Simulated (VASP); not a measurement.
Runs of VASP 6.6.1 on Cr. The structure is that of space group P6_3/mmc (No. 194), or close to it. The cells are those of the table. 

```csv
cell,k mesh,gap on the mesh (eV),pressure (GPa)
"a = 2.369, b = 2.369, c = 4.226 Å, angles 90.0, 90.0, 120.0°, 2 atoms",17 × 17 × 8,none,(b)
"a = 2.530, b = 2.530, c = 4.513 Å, angles 90.0, 90.0, 120.0°, 2 atoms",17 × 17 × 8,none,-24.5
"a = 2.334, b = 2.334, c = 4.164 Å, angles 90.0, 90.0, 120.0°, 2 atoms",17 × 17 × 8,none,46.0
"a = 2.499, b = 2.499, c = 4.458 Å, angles 90.0, 90.0, 120.0°, 2 atoms",17 × 17 × 8,none,-17.9
"a = 2.436, b = 2.436, c = 4.345 Å, angles 90.0, 90.0, 120.0°, 2 atoms",24 × 24 × 12,none,0.1
"a = 2.403, b = 2.403, c = 4.287 Å, angles 90.0, 90.0, 120.0°, 2 atoms",17 × 17 × 8,none,(a)
"a = 2.468, b = 2.468, c = 4.403 Å, angles 90.0, 90.0, 120.0°, 2 atoms",17 × 17 × 8,none,-9.9
"a = 2.436, b = 2.436, c = 4.345 Å, angles 90.0, 90.0, 120.0°, 2 atoms",17 × 17 × 8,none,0.1
```

Alike in all rows: task single point; level LDA; potentials or basis VASP PAW LDA potentials, release 64 (Cr_pv); no spin polarisation; cutoff (eV) 520; smearing fermi-dirac 0.1 eV.

Problem. Estimate the missing entries.

Solution. (a) 12.4; (b) 27.4.

Caveats: the run has no spin polarisation.

A gap of «none» marks levels without a gap at the run's occupations.

Timing: 8 timed runs behind this (LDA single point; inputs of 2 atoms) needed 31 to 92 s of wall time each (median 38 s), on one MPI rank of Intel Xeon Platinum 8488C (Sapphire Rapids). Launch command: `mpirun -np 1 vasp_std > vasp.out`. The hosts were shared, so the times are rough.
